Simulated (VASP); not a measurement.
# Mg3CdSe2O2 (P6/mmm) in VASP: further runs, part 2 of 2

VASP 6.6.1. The steps go on from the part before.

### 3 Single point, PBE

This run uses another cell than the first one, of 24.37 Å³/atom.

File INCAR:

```
SYSTEM = Mg3CdSe2O2
PREC     = Accurate       ! precision mode
ENCUT    = 600            ! plane-wave cutoff, eV
EDIFF    = 1E-6           ! SCF threshold, eV
ISMEAR   = 0              ! smearing method
SIGMA    = 0.15           ! smearing width, eV
LREAL    = .FALSE.        ! projectors in reciprocal space
LASPH    = .TRUE.         ! aspherical terms in the spheres
NELM     = 120            ! most SCF steps
ALGO     = Normal         ! electronic algorithm
ISIF     = 2              ! what is computed and relaxed
LWAVE    = .FALSE.        ! write WAVECAR
LCHARG   = .FALSE.        ! write CHGCAR
GGA      = PE             ! functional
NBANDS   = 31             ! bands
GGA_COMPAT= .FALSE.
```

File KPOINTS:

```
regular mesh
0
G
  3 3 2
  0 0 0
```

File POSCAR:

```
Mg3CdSe2O2
1.0
    4.6371835675     -0.0000000029      0.0000000000
   -2.3185917812      4.0159187729      0.0000000000
    0.0000000000      0.0000000000     10.4671836000
Mg Cd Se O
3 1 2 2
Direct
    0.3333333333      0.6666666667      0.5000000000
    0.6666666667      0.3333333333      0.5000000000
    0.0000000000      0.0000000000      0.0000000000
    0.0000000000      0.0000000000      0.5000000000
    0.0000000000      0.0000000000      0.2632039408
    0.0000000000      0.0000000000      0.7367960592
    0.3333333333      0.6666666667      0.0000000000
    0.6666666667      0.3333333333      0.0000000000
```

Potentials or basis: VASP PAW PBE potentials, release 64 (Mg, Cd, Se, O).

Launch:

```
> cat potpaw_PBE.64/Mg/POTCAR potpaw_PBE.64/Cd/POTCAR potpaw_PBE.64/Se/POTCAR potpaw_PBE.64/O/POTCAR > POTCAR
> mpirun -np 1 vasp_std > vasp.out
```

OUTCAR:

```text
SYSTEM = Mg3CdSe2O2
   PREC = Accurate
   ENCUT = 600
   EDIFF = 1E-6
   ISMEAR = 0
   LREAL = .FALSE.
   LASPH = .TRUE.
   NELM = 120
   ISIF = 2
   GGA = PE

 ion  position               nearest neighbor table
   1  0.333  0.667  0.500-   4 2.68   2 2.68   2 2.68   4 2.68   4 2.68   2 2.68
   2  0.667  0.333  0.500-   4 2.68   1 2.68   1 2.68   4 2.68   4 2.68   1 2.68
   3  0.000  0.000  0.000-   7 2.68   8 2.68   7 2.68   8 2.68   8 2.68   7 2.68   5 2.76   6 2.76

   4  0.000  0.000  0.500-   5 2.48   6 2.48   1 2.68   2 2.68   1 2.68   2 2.68   2 2.68   1 2.68

   5  0.000  0.000  0.263-   4 2.48   3 2.76
   6  0.000  0.000  0.737-   4 2.48   3 2.76
   7  0.333  0.667  0.000-   3 2.68   3 2.68   3 2.68
   8  0.667  0.333  0.000-   3 2.68   3 2.68   3 2.68

  LATTYP: Found a hexagonal cell.
 ALAT       =     4.6371835675
 C/A-ratio  =     2.2572286492

  Lattice vectors:

 A1 = (   4.6371835675,  -0.0000000029,   0.0000000000)
 A2 = (  -2.3185917812,   4.0159187729,   0.0000000000)
 A3 = (   0.0000000000,   0.0000000000,  10.4671836000)

Analysis of symmetry for initial positions (statically):
=====================================================================
 Subroutine PRICEL returns:
 Original cell was already a primitive cell.

 Routine SETGRP: Setting up the symmetry group for a
 hexagonal supercell.

 Subroutine GETGRP returns: Found 24 space group operations
 (whereof 24 operations were pure point group operations)
 out of a pool of 24 trial point group operations.

The static configuration has the point symmetry D_6h.

Analysis of symmetry for dynamics (positions and initial velocities):
=====================================================================
 Subroutine PRICEL returns:
 Original cell was already a primitive cell.

 Routine SETGRP: Setting up the symmetry group for a
 hexagonal supercell.

 Subroutine GETGRP returns: Found 24 space group operations
 (whereof 24 operations were pure point group operations)
[... 119 lines left out ...]
   LORBIT       =      0    0 simple, 1 ext, 2 COOP (PROOUT), +10 PAW based schemes
   GGA     = PE    functional components
   LHFCALC =     F    Hartree Fock is set to
   AEXX    =    0.0000 exact exchange contribution
   IVDW    =     0    specifies the selected vdW correction
   LEPSILON=     F    determine dielectric tensor
   LRPA    =     F    only Hartree local field effects (RPA)
 non-spin polarized calculation
 Gauss-broadening in eV      SIGMA  =   0.15
  energy-cutoff  :      600.00
  volume of cell :      194.93
 maximum number of plane-waves:      6569
 NGX is ok and might be reduce to    40

 number of electron      42.0000002 magnetization

 Free energy of the ion-electron system (eV)
  ---------------------------------------------------
  ext. energy  EPLUGINS =         0.00000000
  ---------------------------------------------------
  free energy    TOTEN  =       -18.66583902 eV

  energy without entropy =      -18.55909716  energy(sigma->0) =      -18.61246809

 E-fermi :   0.3354     XC(G=0):  -8.1876

 val. band max:        0.2764764190   @ k =   0.3333   0.0000   0.5000
 cond. band min:       0.3765627945   @ k =   0.0000   0.0000   0.5000
 fundamental gap:      0.1000863755
 Fermi energy:         0.3354062661

 k-point     1 :       0.0000    0.0000    0.0000
  band No.  band energies     occupation
      1     -15.5861      2.00000
      2     -14.6163      2.00000
      3     -12.1157      2.00000
      4     -11.5827      2.00000
      5      -9.5439      2.00000
      6      -9.5439      2.00000
[... 193 lines left out ...]
     30       6.0591      0.00000
     31       7.5786      0.00000

------------------------ aborting loop because EDIFF is reached ----------------------------------------

  FORCE on cell =-STRESS in cart. coord.  units (eV):
  Direction    XX          YY          ZZ          XY          YZ          ZX
  --------------------------------------------------------------------------------------
  -------------------------------------------------------------------------------------
  Total       -0.1608300     -0.1608300      0.4041121     -0.0000000      0.0000000      0.0000000
  in kB       -1.3219304     -1.3219304      3.3215702     -0.0000000      0.0000000      0.0000000
  external PRESSURE =       0.2259032 kB  Pullay stress =       0.0000000 kB

 VOLUME and BASIS-vectors are now :
 -----------------------------------------------------------------------------
  energy-cutoff  :      600.00
  volume of cell :      194.93
      direct lattice vectors                 reciprocal lattice vectors
     4.637183568 -0.000000003  0.000000000     0.215648138  0.124504510  0.000000000
    -2.318591781  4.015918773  0.000000000     0.000000000  0.249009021  0.000000000
     0.000000000  0.000000000 10.467183600     0.000000000  0.000000000  0.095536683

 POSITION                                       TOTAL-FORCE (eV/Angst)
 -----------------------------------------------------------------------------------
      0.00000      2.67728      5.23359         0.000000     -0.000000      0.000000
      2.31859      1.33864      5.23359         0.000000     -0.000000      0.000000
      0.00000      0.00000      0.00000         0.000000     -0.000000      0.000000
      0.00000      0.00000      5.23359         0.000000     -0.000000      0.000000
      0.00000      0.00000      2.75500        -0.000000     -0.000000     -0.081260
      0.00000      0.00000      7.71218         0.000000      0.000000      0.081260
      0.00000      2.67728      0.00000        -0.000000      0.000000      0.000000
      2.31859      1.33864      0.00000         0.000000     -0.000000      0.000000
 -----------------------------------------------------------------------------------
    total drift:                                0.000000     -0.000000      0.000000

  FREE ENERGIE OF THE ION-ELECTRON SYSTEM (eV)
  ---------------------------------------------------
  free  energy   TOTEN  =       -18.6658390186 eV

  energy  without entropy=      -18.5590971610  energy(sigma->0) =      -18.61246809
```

stdout:

```text
POSCAR found type information on POSCAR MgCdSeO
 POSCAR found :  4 types and       8 ions
 scaLAPACK will be used
 LDA part: xc-table for (Slater+PW92), standard interpolation
 POSCAR, INCAR and KPOINTS ok, starting setup
 FFT: planning ... GRIDC
 FFT: planning ... GRID_SOFT
 FFT: planning ... GRID
 WAVECAR not read
 entering main loop
```

Wall time 66 s (1 thread of Intel Xeon 8481C, shared host); peak memory 0.39 GiB.

What came out:

* Free energy: -18.6658 eV
* Pressure: 0.0 GPa
* Largest force: 0.081 eV/Å
* Band gap on the k mesh: zero (bands 21 and 22 overlap by 0.23 eV)

Forces in eV/Å, atoms in the order of the input:
```
Mg   0.000  0.000  0.000
Mg   0.000  0.000  0.000
Mg   0.000  0.000  0.000
Cd   0.000  0.000  0.000
Se   0.000  0.000 -0.081
Se   0.000  0.000  0.081
O    0.000  0.000  0.000
O    0.000  0.000  0.000
```

Caveat: the k points lie up to 0.52 Å⁻¹ apart; semilocal functionals underestimate gaps, and a narrow one can read as zero.

### 4 Single point, PBE

This run uses another cell than the first one, of 23.75 Å³/atom.

File INCAR:

```
SYSTEM = Mg3CdSe2O2
PREC = Accurate ; ENCUT = 600
EDIFF = 1E-6 ; ISMEAR = 0
SIGMA = 0.15 ; LREAL = .False.
LASPH = .True. ; NELM = 120
ALGO = Normal ; ISIF = 2
LWAVE = .False. ; LCHARG = .False.
GGA = PE ; NBANDS = 31
GGA_COMPAT = .False.
```

File KPOINTS:

```
Automatic mesh
0
Gamma
  3 3 2
  0 0 0
```

File POSCAR:

```
Mg3CdSe2O2
1.0
    6.6890383998      0.0000000000      0.0000000000
   -3.3445191999      5.7928771811      0.0000000000
    0.0000000000      0.0000000000      4.9031103462
Mg Cd Se O
3 1 2 2
Direct
    0.5000000000      0.0000000000      0.5000000000
    0.0000000000      0.5000000000      0.5000000000
    0.5000000000      0.5000000000      0.5000000000
    0.0000000000      0.0000000000      0.5000000000
    0.3333333333      0.6666666667      0.0000000000
    0.6666666667      0.3333333333      0.0000000000
    0.3333333333      0.6666666667      0.5000000000
    0.6666666667      0.3333333333      0.5000000000
```

Launch:

```
> cat potpaw_PBE.64/Mg/POTCAR potpaw_PBE.64/Cd/POTCAR potpaw_PBE.64/Se/POTCAR potpaw_PBE.64/O/POTCAR > POTCAR
> mpirun -np 1 vasp_std > vasp.out
```

Run time: 60 s. Hardware: 1 thread of Intel Xeon 8481C, shared host; peak memory 0.36 GiB.

It converged, with:

| Quantity | Value |
| --- | --- |
| Free energy | -29.3018 eV |
| Pressure | 0.0 GPa |
| Band gap on the k mesh | zero (bands 21 and 22 overlap by 1.88 eV) |

Levels at points of the mesh, in eV from the Fermi level:
| k point | band 19 | band 20 | band 21 | band 22 | band 23 | band 24 |
| --- | --- | --- | --- | --- | --- | --- |
| (0.00, 0.00, 0.00) | -0.66 | -0.66 | 1.20 | 1.20 | 1.67 | 2.48 |
| (0.00, 0.00, 0.50) | -1.11 | -0.89 | -0.89 | -0.67 | 0.87 | 0.87 |

Caveat: the k points lie up to 0.64 Å⁻¹ apart, too coarse for converged energies and pressures of a metal.

### 5 The runs side by side

| cell | gap on the mesh (eV) | pressure (GPa) | largest force (eV/Å) |
| --- | --- | --- | --- |
| a = 5.312, b = 5.312, c = 7.535 Å, angles 90.0, 90.0, 120.0°, 8 atoms, atomic positions A | none | 0.2 | 0.32 |
| a = 4.637, b = 4.637, c = 10.467 Å, angles 90.0, 90.0, 120.0°, 8 atoms, atomic positions B | none | 0.0 | 0.08 |
| a = 6.689, b = 6.689, c = 4.903 Å, angles 90.0, 90.0, 120.0°, 8 atoms, atomic positions C | none | 0.0 | - |

Alike in all rows: task single point; level PBE; potentials or basis VASP PAW PBE potentials, release 64 (Mg, Cd, Se, O); no spin polarisation; k mesh 3 × 3 × 2; cutoff (eV) 600; smearing gaussian 0.15 eV.

Caveats: all runs use coarse meshes; semilocal functionals underestimate gaps, and a narrow one can read as zero (at least some runs).

Absolute energies hang on the potentials; compare differences alone.

The gap in the log of VASP goes by the Fermi energy; the results here count the filled bands.